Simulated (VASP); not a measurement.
# Rb in VASP: relaxation of the atoms with PBE

Aim: the relaxation of the atoms of Rb with PBE.

All numbers are computed with VASP 6.6.1; they aren't measurements. Logs are shortened: lines on timing, memory, paths and dates and some standing lists are left out, and cuts for length are marked.

### 1 The cell of the first run

The cell holds a slab with vacuum, 6 atoms: a = 8.021 Å, b = 8.021 Å, c = 28.186 Å, α = 90.00°, β = 90.00°, γ = 120.00°.

### 2 Relaxation of the atoms, PBE

The input, INCAR:

```
PREC = Accurate ; ENCUT = 520
EDIFF = 1E-6 ; ISMEAR = -1
SIGMA = 0.1 ; LREAL = F
LASPH = T ; NELM = 100
ALGO = Normal ; ISIF = 2
LWAVE = F ; LCHARG = F
LDIPOL = T ; IDIPOL = 3
DIPOL = 0.5 0.5 0.500 ; GGA = PE
IBRION = 2 ; NSW = 32
EDIFFG = -0.01
```

The input, KPOINTS:

```
Automatic mesh
0
Gamma
  6 6 1
```

The input, POSCAR:

```
Rb
1.0
    8.0211376235      0.0000000000      0.0000000000
   -4.0105688117      6.9465089492      0.0000000000
    0.0000000000      0.0000000000     28.1865000000
Rb
6
Direct
    0.1666666667      0.3333333333      0.3681102255
    0.5000000000      1.0000000000      0.4161502719
    0.8333333333      0.6666666667      0.4615372309
    0.1666666667      0.3333333333      0.5384626877
    0.5000000000      1.0000000000      0.5838498951
    0.8333333333      0.6666666667      0.6318896883
```

Potentials or basis: VASP PAW PBE potentials, release 64 (Rb_sv).

Command:

```sh
> cat potpaw_PBE.64/Rb_sv/POTCAR > POTCAR
> mpirun -np 1 vasp_std > vasp.out
```

OUTCAR:

```text
PREC = Accurate
   ENCUT = 520
   EDIFF = 1E-6
   ISMEAR = -1
   LREAL = F
   LASPH = T
   NELM = 100
   ISIF = 2
   GGA = PE
   IBRION = 2
   NSW = 32
   EDIFFG = -0.01

 ion  position               nearest neighbor table
   1  0.167  0.333  0.368-   4 4.80   2 4.82   2 4.82   2 4.82   3 5.33   3 5.33   3 5.33
   2  0.500  0.000  0.416-   5 4.73   3 4.80   3 4.80   3 4.80   1 4.82   1 4.82   1 4.82   4 5.77
                             4 5.77   4 5.77
   3  0.833  0.667  0.462-   6 4.80   2 4.80   2 4.80   2 4.80   4 5.11   4 5.11   4 5.11   1 5.33
                             1 5.33   1 5.33   5 5.77   5 5.77   5 5.77
   4  0.167  0.333  0.538-   1 4.80   5 4.80   5 4.80   5 4.80   3 5.11   3 5.11   3 5.11   6 5.33
                             6 5.33   6 5.33   2 5.77   2 5.77   2 5.77
   5  0.500  0.000  0.584-   2 4.73   4 4.80   4 4.80   4 4.80   6 4.82   6 4.82   6 4.82   3 5.77
                             3 5.77   3 5.77
   6  0.833  0.667  0.632-   3 4.80   5 4.82   5 4.82   5 4.82   4 5.33   4 5.33   4 5.33

  LATTYP: Found a hexagonal cell.
 ALAT       =     8.0211376235
 C/A-ratio  =     3.5140277256

  Lattice vectors:

 A1 = (   8.0211376235,   0.0000000000,   0.0000000000)
 A2 = (  -4.0105688117,   6.9465089492,   0.0000000000)
 A3 = (   0.0000000000,   0.0000000000,  28.1865000000)

Analysis of symmetry for initial positions (statically):
=====================================================================
 Subroutine PRICEL returns:
 Original cell was already a primitive cell.

 Routine SETGRP: Setting up the symmetry group for a
 hexagonal supercell.

 Subroutine GETGRP returns: Found 12 space group operations
 (whereof  4 operations were pure point group operations)
 out of a pool of 24 trial point group operations.

The static configuration has the point symmetry C_2h.
 The point group associated with its full space group is D_3d.

Analysis of symmetry for dynamics (positions and initial velocities):
=====================================================================
 Subroutine PRICEL returns:
 Original cell was already a primitive cell.

 Routine SETGRP: Setting up the symmetry group for a
 hexagonal supercell.

 Subroutine GETGRP returns: Found 12 space group operations
 (whereof  4 operations were pure point group operations)
 out of a pool of 24 trial point group operations.

The dynamic configuration has the point symmetry C_2h.
 The point group associated with its full space group is D_3d.

 Subroutine INISYM returns: Found 12 space group operations
 (whereof  4 operations are pure point group operations),
 and found     1 'primitive' translations
[... 98 lines left out ...]
   EMIN   =  10.00;   EMAX   =-10.00  energy-range for DOS
   EFERMI =   0.00;   METHOD = LEGACY
   ISMEAR =    -1;   SIGMA  =   0.10  broadening in eV -4-tet -1-fermi 0-gaus
   EFERMI_NEDOS =   21; number of points for ismear=-14 and -15
   IALGO  =     38    algorithm
   IMIX   =      4    mixing-type and parameters
     AMIX     =   0.40;   BMIX     =  1.00
     AMIX_MAG =   1.60;   BMIX_MAG =  1.00
  volume/ion in A,a.u.               =     261.75      1766.40
  Fermi-wavevector in a.u.,A,eV,Ry     =   0.532343  1.005982  3.855742  0.283389
  Thomas-Fermi vector in A             =   1.555785
   LORBIT       =      0    0 simple, 1 ext, 2 COOP (PROOUT), +10 PAW based schemes
   GGA     = PE    functional components
   LHFCALC =     F    Hartree Fock is set to
   AEXX    =    0.0000 exact exchange contribution
   IVDW    =     0    specifies the selected vdW correction
   LEPSILON=     F    determine dielectric tensor
   LRPA    =     F    only Hartree local field effects (RPA)
 conjugate gradient relaxation of ions
 non-spin polarized calculation
  energy-cutoff  :      520.00
  volume of cell :     1570.52
 maximum number of plane-waves:     42351
 NGX is ok and might be reduce to    60

 dipolmoment           0.000000      0.000000     -0.000000 electrons x Angstroem

 number of electron      53.9999999 magnetization

 dipolmoment           0.000000      0.000000      0.000000 electrons x Angstroem

 Free energy of the ion-electron system (eV)
  ---------------------------------------------------
  ext. energy  EPLUGINS =         0.00000000
  ---------------------------------------------------
  free energy    TOTEN  =        -5.01780487 eV

  energy without entropy =       -4.82349145  energy(sigma->0) =       -4.92064816

 E-fermi :  -1.3112     XC(G=0):  -2.4040

 val. band max:       -1.4547860513   @ k =   0.5000   0.0000   0.0000
 cond. band min:      -1.2963810570   @ k =   0.3333   0.1667   0.0000
 fundamental gap:      0.1584049943
 Fermi energy:        -1.3111859983

 k-point     1 :       0.0000    0.0000    0.0000
  band No.  band energies     occupation
      1     -30.5742      2.00000
      2     -30.5742      2.00000
      3     -30.3490      2.00000
      4     -30.3475      2.00000
      5     -30.2429      2.00000
      6     -30.2414      2.00000
[... 234 lines left out ...]
     31      -0.3460      0.00013
     32      -0.3459      0.00013

------------------------ aborting loop because EDIFF is reached ----------------------------------------

 vacuum level on the upper side and lower side of the slab       (xc-potential included)        -0.183        -0.183

  FORCE on cell =-STRESS in cart. coord.  units (eV):
  Direction    XX          YY          ZZ          XY          YZ          ZX
  --------------------------------------------------------------------------------------
  -------------------------------------------------------------------------------------
  Total        0.0434893      0.0434893     -0.0079551      0.0000000      0.0000000      0.0000000
  in kB        0.0443659      0.0443659     -0.0081155      0.0000000      0.0000000      0.0000000
  external PRESSURE =       0.0268721 kB  Pullay stress =       0.0000000 kB

 VOLUME and BASIS-vectors are now :
 -----------------------------------------------------------------------------
  energy-cutoff  :      520.00
  volume of cell :     1570.52
      direct lattice vectors                 reciprocal lattice vectors
     8.021137623  0.000000000  0.000000000     0.124670595  0.071978602  0.000000000
    -4.010568812  6.946508949  0.000000000     0.000000000  0.143957203  0.000000000
     0.000000000  0.000000000 28.186500000     0.000000000  0.000000000  0.035477977

 POSITION                                       TOTAL-FORCE (eV/Angst)
 -----------------------------------------------------------------------------------
      0.00000      2.31550     10.37574        -0.000000      0.000000      0.000069
      4.01057      0.00000     11.72982         0.000000     -0.000000      0.000210
      4.01057      4.63101     13.00912         0.000000     -0.000000     -0.000332
      0.00000      2.31550     15.17738        -0.000000      0.000000      0.000332
      4.01057      0.00000     16.45669        -0.000000      0.000000     -0.000210
      4.01057      4.63101     17.81076         0.000000     -0.000000     -0.000069
 -----------------------------------------------------------------------------------
    total drift:                                0.000001     -0.000001     -0.000058

  FREE ENERGIE OF THE ION-ELECTRON SYSTEM (eV)
  ---------------------------------------------------
  free  energy   TOTEN  =        -5.0178048707 eV

  energy  without entropy=       -4.8234914545  energy(sigma->0) =       -4.92064816

 reached required accuracy - stopping structural energy minimisation

 vacuum level on the upper side and lower side of the slab         0.457         0.457
```

OSZICAR:

```text
N       E                     dE             d eps       ncg     rms          rms(c)
DAV:   1     0.493022899971E+03    0.49302E+03   -0.16995E+04   560   0.109E+03
DAV:   2     0.103951813643E+03   -0.38907E+03   -0.38547E+03   640   0.222E+02
DAV:   3    -0.164724283546E+01   -0.10560E+03   -0.10541E+03   632   0.106E+02
[... 12 lines left out ...]
DAV:  16    -0.501777970455E+01   -0.92498E-04   -0.40732E-05   424   0.919E-03    0.147E-03
DAV:  17    -0.501779127548E+01   -0.11571E-04   -0.29206E-06   352   0.279E-03    0.102E-03
DAV:  18    -0.501780088125E+01   -0.96058E-05   -0.23567E-06   312   0.307E-03    0.599E-04
DAV:  19    -0.501780428720E+01   -0.34060E-05   -0.63974E-07   360   0.146E-03    0.364E-04
DAV:  20    -0.501780487067E+01   -0.58346E-06   -0.16894E-07   296   0.900E-04
   1 F= -.50178049E+01 E0= -.49206482E+01  d E =-.501780E+01
```

Run time: 8.2 min. Hardware: 1 thread of Intel Xeon 6975P-C (Granite Rapids), shared host; peak memory 1.3 GiB.

Results:

```yaml
Free_energy: -5.0178 eV
Band_gap_on_the_k_mesh: zero (bands 27 and 28 overlap by 0.34 eV)
```

Final structure:
```
Rb
1.0
     8.02114    0.00000    0.00000
    -4.01057    6.94651    0.00000
     0.00000    0.00000   28.18650
Rb
6
Direct
  0.16667 0.33333 0.36811
  0.50000 0.00000 0.41615
  0.83333 0.66667 0.46154
  0.16667 0.33333 0.53846
  0.50000 0.00000 0.58385
  0.83333 0.66667 0.63189
```

Levels at points of the mesh, in eV from the Fermi level:
```tsv
k point	band 24	band 25	band 26	band 27	band 28	band 29	band 30	band 31
(0.00, 0.00, 0.00)	-13.00	-1.77	-1.02	0.09	0.94	1.10	1.10	1.14
(0.50, 0.00, 0.00)	-13.00	-0.86	-0.84	-0.19	-0.14	0.48	0.71	0.83
```

The gap in the log of VASP goes by the Fermi energy; the results here count the filled bands.